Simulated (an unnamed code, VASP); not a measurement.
# TaN in VASP and in the unnamed code

```
Ta N
1.0
     3.32171    0.00000    0.00000
    -1.66086    2.87669    0.00000
     0.00000    0.00000    5.93457
Ta N
2 2
Cartesian
  0.0000 1.9178 0.1809
  1.6609 0.9589 3.1482
  0.0000 1.9178 2.1039
  1.6609 0.9589 5.0712
```

Alike in both runs: task single point; functional PBE; k mesh 18 × 18 × 8; occupations gaussian, width 0.15 eV; no spin polarisation.

|  | VASP | unnamed code |
| --- | --- | --- |
| version | VASP 6.6.1 | unnamed code |
| potentials or method | VASP PAW PBE potentials, release 64 (Ta_pv, N) | scalar-relativistic, plane waves, PAW |
| plane-wave cutoff (eV) | 520 | 520 |
| valence electrons in the cell | 32 | 36 |

The unnamed code gave:

```
gap on the k mesh at the Fermi level (eV)                     : none
pressure (GPa)                                                : -11.3
traceless stress, the component that is largest in VASP (GPa) : 14.87
rms of the force components (eV/Å)                            : 0.774
```

**Question.** Estimate VASP's values.

**Answer.** gap on the k mesh at the Fermi level (eV): none; pressure (GPa): -10.7; traceless stress, the component that is largest in VASP (GPa): 15.40; rms of the force components (eV/Å): 0.810.

Atom by atom the forces differ by 0.036 eV/Å (rms over components). A gap of «none» marks a metal or a gap that the smearing closes. VASP's potentials hold 32 valence electrons a cell and the unnamed code's 36, so a difference there can come from the potentials and not from the codes.

Neither program's run includes spin-orbit coupling.

Cost of the runs:

|  | VASP | unnamed code |
| --- | --- | --- |
| wall time | not given | 25 s |
| run on | 1 core | 2 threads |
| processor | Intel Xeon 6975P-C (Granite Rapids) | Arm Neoverse N1 |
| launch command | `mpirun -np 1 vasp_std > vasp.out` | `dft run input.yaml --threads 2 --pin off --max-ram 4096MiB --backend cpu --events-out ev --progress --plain --runs-dir out` |

Each run was timed once on a host shared with other jobs, which can slow it. A time includes anything else that the run computed. The unnamed code was a development build. These times show the scale of the cost.
